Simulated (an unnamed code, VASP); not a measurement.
# ZnS: VASP beside the unnamed code

File INCAR:

```
SYSTEM = ZnS
PREC = Accurate ; ENCUT = 520
EDIFF = 1E-7 ; ISMEAR = 0
SIGMA = 0.05 ; LREAL = .False.
LASPH = .True. ; NELM = 100
ALGO = Normal ; ISIF = 2
LWAVE = .False. ; LCHARG = .False.
GGA = PS ; NBANDS = 66
```

The input KPOINTS:

```
Automatic mesh
0
Gamma
  9 9 2
  0 0 0
```

POSCAR

```
ZnS
1.0
    3.6893491457      0.0000000000      0.0000000000
   -1.8446745728      3.1950700836      0.0000000000
    0.0000000000      0.0000000000     19.5528126025
Zn S
6 6
Direct
    0.0000000000      0.0000000000      0.0000277175
    0.0000000000      0.0000000000      0.5000277175
    0.3333333333      0.6666666667      0.1668215992
    0.6666666667      0.3333333333      0.6668215992
    0.6666666667      0.3333333333      0.3332753580
    0.3333333333      0.6666666667      0.8332753580
    0.0000000000      0.0000000000      0.1251125986
    0.0000000000      0.0000000000      0.6251125986
    0.3333333333      0.6666666667      0.2916367831
    0.6666666667      0.3333333333      0.7916367831
    0.6666666667      0.3333333333      0.4581259436
    0.3333333333      0.6666666667      0.9581259436
```

Input for the unnamed code:

```yaml
crystal:
  lattice:
    - [3.6893491457, 0.0, 0.0]
    - [-1.8446745728, 3.1950700836, 0.0]
    - [0.0, 0.0, 19.5528126025]
  atoms:
    - { symbol: Zn, position: [0.0, 0.0, 2.77175e-05] }
    - { symbol: Zn, position: [0.0, 0.0, 0.5000277175] }
    - { symbol: Zn, position: [0.3333333333, 0.6666666667, 0.1668215992] }
    - { symbol: Zn, position: [0.6666666667, 0.3333333333, 0.6668215992] }
    - { symbol: Zn, position: [0.6666666667, 0.3333333333, 0.333275358] }
    - { symbol: Zn, position: [0.3333333333, 0.6666666667, 0.833275358] }
    - { symbol: S, position: [0.0, 0.0, 0.1251125986] }
    - { symbol: S, position: [0.0, 0.0, 0.6251125986] }
    - { symbol: S, position: [0.3333333333, 0.6666666667, 0.2916367831] }
    - { symbol: S, position: [0.6666666667, 0.3333333333, 0.7916367831] }
    - { symbol: S, position: [0.6666666667, 0.3333333333, 0.4581259436] }
    - { symbol: S, position: [0.3333333333, 0.6666666667, 0.9581259436] }
basis:
  ecutwfc: 520.0
kpoints:
  mp_grid: { grid: [9, 9, 2] }
hamiltonian:
  xc: pbesol
scf:
  occupations: { method: gaussian, width: 0.05 }
output:
  forces: true
  stress: true
  eigenvalues: true
```

Alike in both runs: task single point; functional PBEsol; k mesh 9 × 9 × 2; occupations gaussian, width 0.05 eV; no spin polarisation.

|  | VASP | unnamed code |
| --- | --- | --- |
| version | VASP 6.6.1 | unnamed code |
| potentials or method | VASP PAW PBE potentials, release 64 (Zn, S) | scalar-relativistic, plane waves, PAW |
| plane-wave cutoff (eV) | 520 | 520 |
| valence electrons in the cell | 108 | 108 |

VASP gave:

```
gap on the k mesh at the Fermi level (eV)                     : 1.88
least direct gap on the mesh (eV)                             : 1.88
pressure (GPa)                                                : 1.0
traceless stress, the component that is largest in VASP (GPa) : -6.90
rms of the force components (eV/Å)                            : 0.232
```

**Question.** Which values does the unnamed code return?

**Answer.** gap on the k mesh at the Fermi level (eV): 1.88; least direct gap on the mesh (eV): 1.88; pressure (GPa): 0.7; traceless stress, the component that is largest in VASP (GPa): -6.87; rms of the force components (eV/Å): 0.228.

VASP's potentials were made for PBE, not for PBEsol. Atom by atom the forces differ by 0.003 eV/Å (rms over components). With one functional, cell and mesh, what is left measures potentials, basis and numerics.

Time and hardware:

|  | VASP | unnamed code |
| --- | --- | --- |
| wall time | not given | 13 s |
| run on | 1 core | 4 threads |
| processor | Intel Xeon Platinum 8488C (Sapphire Rapids) | Arm Neoverse V1 |
| launch command | `mpirun -np 1 vasp_std > vasp.out` | `dft run input.yaml --threads 4 --pin off --max-ram 8192MiB --backend cpu --events-out ev --progress --plain --runs-dir out` |

Each time is that of a single run on a shared host, so it is rough. A time includes anything else that the run computed. The unnamed code was a development build.
